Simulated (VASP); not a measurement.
# V (P6/mmm) in VASP: notebook, part 2 of 2

VASP 6.6.1.

## Step 3: Single point, PBE (12.58 Å³/atom)

This run uses another cell than the first one, of 12.58 Å³/atom.

Contents of INCAR:

```
PREC = Accurate
ENCUT = 520
EDIFF = 1E-6
ISMEAR = -1
SIGMA = 0.1
LREAL = False
LASPH = True
NELM = 60
ALGO = Normal
ISIF = 2
LWAVE = False
LCHARG = True
GGA = PE
LELF = True
LVHAR = True
NBANDS = 26
```

Contents of KPOINTS:

```
regular mesh
0
Gamma
  11 11 17
```

Contents of POSCAR:

```
V
1.0
    4.3307009550      0.0000000000      0.0000000000
   -2.1653504775      3.7504970432      0.0000000000
    0.0000000000      0.0000000000      2.3244875686
V
3
Direct
    1.0000000000      1.0000000000      0.0000000000
    0.3333333333      0.6666666667      0.5000000000
    0.6666666667      0.3333333333      0.5000000000
```

Potentials or basis: VASP PAW PBE potentials, release 64 (V_sv).

Started as:

```console
> cat potpaw_PBE.64/V_sv/POTCAR > POTCAR
> mpirun -np 1 vasp_std > vasp.out
```

OUTCAR:

```text
PREC = Accurate
   ENCUT = 520
   EDIFF = 1E-6
   ISMEAR = -1
   LREAL = False
   LASPH = True
   NELM = 60
   ISIF = 2
   GGA = PE

 ion  position               nearest neighbor table
   1  0.000  0.000  0.000-   2 2.76   3 2.76   2 2.76   3 2.76   2 2.76   2 2.76   3 2.76   3 2.76
                             3 2.76   3 2.76   2 2.76   2 2.76
   2  0.333  0.667  0.500-   3 2.50   3 2.50   3 2.50   1 2.76   1 2.76   1 2.76   1 2.76   1 2.76
                             1 2.76
   3  0.667  0.333  0.500-   2 2.50   2 2.50   2 2.50   1 2.76   1 2.76   1 2.76   1 2.76   1 2.76
                             1 2.76

  LATTYP: Found a hexagonal cell.
 ALAT       =     4.3307009550
 C/A-ratio  =     0.5367462664

  Lattice vectors:

 A1 = (   4.3307009550,   0.0000000000,   0.0000000000)
 A2 = (  -2.1653504775,   3.7504970432,   0.0000000000)
 A3 = (   0.0000000000,   0.0000000000,   2.3244875686)

Analysis of symmetry for initial positions (statically):
=====================================================================
 Subroutine PRICEL returns:
 Original cell was already a primitive cell.

 Routine SETGRP: Setting up the symmetry group for a
 hexagonal supercell.

 Subroutine GETGRP returns: Found 24 space group operations
 (whereof 24 operations were pure point group operations)
 out of a pool of 24 trial point group operations.

The static configuration has the point symmetry D_6h.

Analysis of symmetry for dynamics (positions and initial velocities):
=====================================================================
 Subroutine PRICEL returns:
 Original cell was already a primitive cell.

 Routine SETGRP: Setting up the symmetry group for a
 hexagonal supercell.

 Subroutine GETGRP returns: Found 24 space group operations
 (whereof 24 operations were pure point group operations)
 out of a pool of 24 trial point group operations.

The dynamic configuration has the point symmetry D_6h.

 Subroutine INISYM returns: Found 24 space group operations
 (whereof 24 operations are pure point group operations),
 and found     1 'primitive' translations

----------------------------------------------------------------------------------------

                                     Primitive cell

  volume of cell :      37.7550

  direct lattice vectors                    reciprocal lattice vectors
     4.330700955  0.000000000  0.000000000     0.230909502  0.133315663  0.000000000
    -2.165350478  3.750497043  0.000000000     0.000000000  0.266631326  0.000000000
     0.000000000  0.000000000  2.324487569     0.000000000  0.000000000  0.430202344

  length of vectors
     4.330700955  4.330700955  2.324487569     0.266631326  0.266631326  0.430202344

  position of ions in fractional coordinates (direct lattice)
     0.000000000  0.000000000  0.000000000
     0.333333333  0.666666667  0.500000000
     0.666666667  0.333333333  0.500000000

  ion indices of the primitive-cell ions
   primitive index   ion index
                 1           1
                 2           2
                 3           3

----------------------------------------------------------------------------------------

 KPOINTS: regular mesh

Automatic generation of k-mesh.
 Grid dimensions read from file:
 generate k-points for:   11   11   17

 Generating k-lattice:

  Cartesian coordinates                     Fractional coordinates (reciprocal lattice)
     0.020991773  0.012119606  0.000000000     0.090909091  0.000000000  0.000000000
     0.000000000  0.024239211  0.000000000     0.000000000  0.090909091  0.000000000
     0.000000000  0.000000000  0.025306020     0.000000000  0.000000000  0.058823529

  Length of vectors
     0.024239211  0.024239211  0.025306020

  Shift w.r.t. Gamma in fractional coordinates (k-lattice)
     0.000000000  0.000000000  0.000000000

 Subroutine IBZKPT returns following result:
 ===========================================

 Found    144 irreducible k-points:

 Following reciprocal coordinates:
            Coordinates               Weight
  0.000000  0.000000  0.000000      1.000000
  0.090909  0.000000  0.000000      6.000000
  0.181818 -0.000000  0.000000      6.000000
  0.272727  0.000000  0.000000      6.000000
  0.363636 -0.000000  0.000000      6.000000
  0.454545 -0.000000  0.000000      6.000000
[... 16 lines left out ...]
  0.090909  0.090909  0.058824     12.000000
  0.181818  0.090909  0.058824     24.000000
 [... further k-points ...]
   k-points           NKPTS =    144   k-points in BZ     NKDIM =    144   number of bands    NBANDS=     26
   number of dos      NEDOS =    301   number of ions     NIONS =      3
   total plane-waves  NPLWV =  18432
   dimension x,y,z NGX =    32 NGY =   32 NGZ =   18
   dimension x,y,z NGXF=    64 NGYF=   64 NGZF=   36
   ions per type =               3
   NGX,Y,Z   is equivalent  to a cutoff of  12.28, 12.28, 12.87 a.u.
   NGXF,Y,Z  is equivalent  to a cutoff of  24.57, 24.57, 25.75 a.u.
 SYSTEM =  unknown system
   PREC   = accura    normal or accurate (medium, high low for compatibility)
   ISTART =      0    job   : 0-new  1-cont  2-samecut
   ICHARG =      2    charge: 1-file 2-atom 10-const
   ISPIN  =      1    spin polarized calculation?
   LNONCOLLINEAR =      F non collinear calculations
   LSORBIT =      F    spin-orbit coupling
   LASPH  =      T    aspherical Exc in radial PAW
   ENCUT  =  520.0 eV  38.22 Ry    6.18 a.u.   8.05  8.05  4.32*2*pi/ulx,y,z
   NELM   =     60;   NELMIN=  2; NELMDL= -5     # of ELM steps
   EDIFF  = 0.1E-05   stopping-criterion for ELM
   LREAL  =      F    real-space projection
   EDIFFG = 0.1E-04   stopping-criterion for IOM
   NSW    =      0    number of steps for IOM
   IBRION =     -1    ionic relax: 0-MD 1-quasi-New 2-CG
   NFREE  =      0    steps in history (QN), initial steepest desc. (CG)
   ISIF   =      2    stress and relaxation
   ISYM   =      2    0-nonsym 1-usesym 2-fastsym
   POTIM  = 0.5000    time-step for ionic-motion
   TEBEG  =    0.0;   TEEND  =   0.0 temperature during run
   PSTRESS=    0.0 pullay stress
   NELECT =      39.0000    total number of electrons
   NUPDOWN=      -1.0000    fix difference up-down
   EMIN   =  10.00;   EMAX   =-10.00  energy-range for DOS
   EFERMI =   0.00;   METHOD = LEGACY
   ISMEAR =    -1;   SIGMA  =   0.10  broadening in eV -4-tet -1-fermi 0-gaus
   EFERMI_NEDOS =   21; number of points for ismear=-14 and -15
   IALGO  =     38    algorithm
   IMIX   =      4    mixing-type and parameters
     AMIX     =   0.40;   BMIX     =  1.00
     AMIX_MAG =   1.60;   BMIX_MAG =  1.00
  volume/ion in A,a.u.               =      12.58        84.93
  Fermi-wavevector in a.u.,A,eV,Ry     =   1.654899  3.127307 37.262170  2.738692
  Thomas-Fermi vector in A             =   2.743088
   LORBIT       =      0    0 simple, 1 ext, 2 COOP (PROOUT), +10 PAW based schemes
   GGA     = PE    functional components
   LHFCALC =     F    Hartree Fock is set to
   AEXX    =    0.0000 exact exchange contribution
   IVDW    =     0    specifies the selected vdW correction
   LEPSILON=     F    determine dielectric tensor
   LRPA    =     F    only Hartree local field effects (RPA)
 non-spin polarized calculation
  energy-cutoff  :      520.00
  volume of cell :       37.75
 maximum number of plane-waves:      1034
   NGX = 17   NGY = 17   NGZ =  9

 number of electron      39.0000009 magnetization

 Free energy of the ion-electron system (eV)
  ---------------------------------------------------
  ext. energy  EPLUGINS =         0.00000000
  ---------------------------------------------------
  free energy    TOTEN  =       -26.47265527 eV

  energy without entropy =      -26.35880331  energy(sigma->0) =      -26.41572929

 E-fermi :  10.7888     XC(G=0): -13.2582

 val. band max:       10.7875964959   @ k =   0.3636   0.2727   0.4118
 cond. band min:      10.7924231528   @ k =   0.2727   0.0000   0.1176
 fundamental gap:      0.0048266569
 Fermi energy:        10.7888100138

 k-point     1 :       0.0000    0.0000    0.0000
  band No.  band energies     occupation
      1     -53.1141      2.00000
      2     -52.9136      2.00000
      3     -52.8568      2.00000
      4     -27.1247      2.00000
      5     -27.1247      2.00000
      6     -26.9793      2.00000
[... 18 lines left out ...]
     25      13.3452      0.00000
     26      13.3452      0.00000
[... 644 lines left out ...]
      4     -27.2454      2.00000
      5     -27.1847      2.00000
      6     -26.7795      2.00000
[... 18 lines left out ...]
     25      13.8829      0.00000
     26      13.9057      0.00000

 [... further k-points ...]

------------------------ aborting loop because EDIFF is reached ----------------------------------------

  FORCE on cell =-STRESS in cart. coord.  units (eV):
  Direction    XX          YY          ZZ          XY          YZ          ZX
  --------------------------------------------------------------------------------------
  -------------------------------------------------------------------------------------
  Total        4.0233919      4.0233919      4.3184039      0.0000000     -0.0000000      0.0000000
  in kB      170.7374011    170.7374011    183.2565866      0.0000000     -0.0000000      0.0000000
  external PRESSURE =     174.9104630 kB  Pullay stress =       0.0000000 kB

 VOLUME and BASIS-vectors are now :
 -----------------------------------------------------------------------------
  energy-cutoff  :      520.00
  volume of cell :       37.75
      direct lattice vectors                 reciprocal lattice vectors
     4.330700955  0.000000000  0.000000000     0.230909502  0.133315663  0.000000000
    -2.165350478  3.750497043  0.000000000     0.000000000  0.266631326  0.000000000
     0.000000000  0.000000000  2.324487569     0.000000000  0.000000000  0.430202344

 POSITION                                       TOTAL-FORCE (eV/Angst)
 -----------------------------------------------------------------------------------
      0.00000      0.00000      0.00000        -0.000000      0.000000      0.000000
     -0.00000      2.50033      1.16224        -0.000000      0.000000      0.000000
      2.16535      1.25017      1.16224         0.000000     -0.000000     -0.000000
 -----------------------------------------------------------------------------------
    total drift:                               -0.000000      0.000000      0.000000

  FREE ENERGIE OF THE ION-ELECTRON SYSTEM (eV)
  ---------------------------------------------------
  free  energy   TOTEN  =       -26.4726552657 eV

  energy  without entropy=      -26.3588033146  energy(sigma->0) =      -26.41572929
```

stdout:

```text
POSCAR found type information on POSCAR V
 POSCAR found :  1 types and       3 ions
 scaLAPACK will be used
 LDA part: xc-table for (Slater+PW92), standard interpolation
 POSCAR, INCAR and KPOINTS ok, starting setup
 FFT: planning ... GRIDC
 FFT: planning ... GRID_SOFT
 FFT: planning ... GRID
 WAVECAR not read
 entering main loop
```

Run time: 58 s. Hardware: 1 thread of Intel Xeon 6975P-C (Granite Rapids), shared host; peak memory 0.22 GiB.

What came out:

```
Free energy            : -26.4727 eV
Pressure               : 17.5 GPa
Band gap on the k mesh : zero (an odd number of electrons rules out a gap without spin polarisation)
```

Stress tensor (GPa, compression positive):
```
17.07  0.00  0.00
 0.00 17.07  0.00
 0.00  0.00 18.33
```

Caveat: the cell stands under pressure.

## Step 4: Single point, PBE (13.13 Å³/atom)

This run uses another cell than the first one, of 13.13 Å³/atom.

INCAR: that of step 3 with these lines changed.

```diff
@@ -11,6 +11,4 @@
 LWAVE = False
-LCHARG = True
+LCHARG = False
 GGA = PE
-LELF = True
-LVHAR = True
 NBANDS = 26
```

Contents of KPOINTS:

```
Automatic mesh
0
Gamma
  11 11 17
```

Contents of POSCAR:

```
V
1.0
    4.3925764712      0.0000000000      0.0000000000
   -2.1962882356      3.8040828121      0.0000000000
    0.0000000000      0.0000000000      2.3576990209
V
3
Direct
    1.0000000000      1.0000000000      0.0000000000
    0.3333333333      0.6666666667      0.5000000000
    0.6666666667      0.3333333333      0.5000000000
```

Started as:

```console
> cat potpaw_PBE.64/V_sv/POTCAR > POTCAR
> mpirun -np 1 vasp_std > vasp.out
```

Wall time 68 s (1 thread of Intel Xeon 6975P-C (Granite Rapids), shared host); peak memory 0.23 GiB.

The run converged. Its results:

| Item | Value |
| --- | --- |
| Free energy | -26.6024 eV |
| Pressure | 8.0 GPa |
| Band gap on the k mesh | zero (an odd number of electrons rules out a gap without spin polarisation) |

Stress tensor (GPa, compression positive):
```
7.73 0.00 0.00
0.00 7.73 0.00
0.00 0.00 8.55
```

Levels at points of the mesh, in eV from the Fermi level:
```
           k point  band 15  band 16  band 17  band 18  band 19  band 20  band 21  band 22  band 23  band 24
(0.00, 0.00, 0.00)    -1.43    -1.43    -1.41    -1.41    -1.37    -0.88     0.52     0.52     2.43     2.43
```

Caveat: the cell stands under pressure.

## Step 5: Summary

```csv
cell,gap on the mesh (eV),pressure (GPa)
"a = 4.267, b = 4.267, c = 2.290 Å, angles 90.0, 90.0, 120.0°, 3 atoms",none,29.0
"a = 4.331, b = 4.331, c = 2.324 Å, angles 90.0, 90.0, 120.0°, 3 atoms",none,17.5
"a = 4.393, b = 4.393, c = 2.358 Å, angles 90.0, 90.0, 120.0°, 3 atoms",none,8.0
```

Alike in all rows: task single point; level PBE; potentials or basis VASP PAW PBE potentials, release 64 (V_sv); no spin polarisation; k mesh 11 × 11 × 17; cutoff (eV) 520; smearing fermi-dirac 0.1 eV.

Caveats: the cell stands under pressure.

Absolute energies hang on the potentials; compare differences alone.
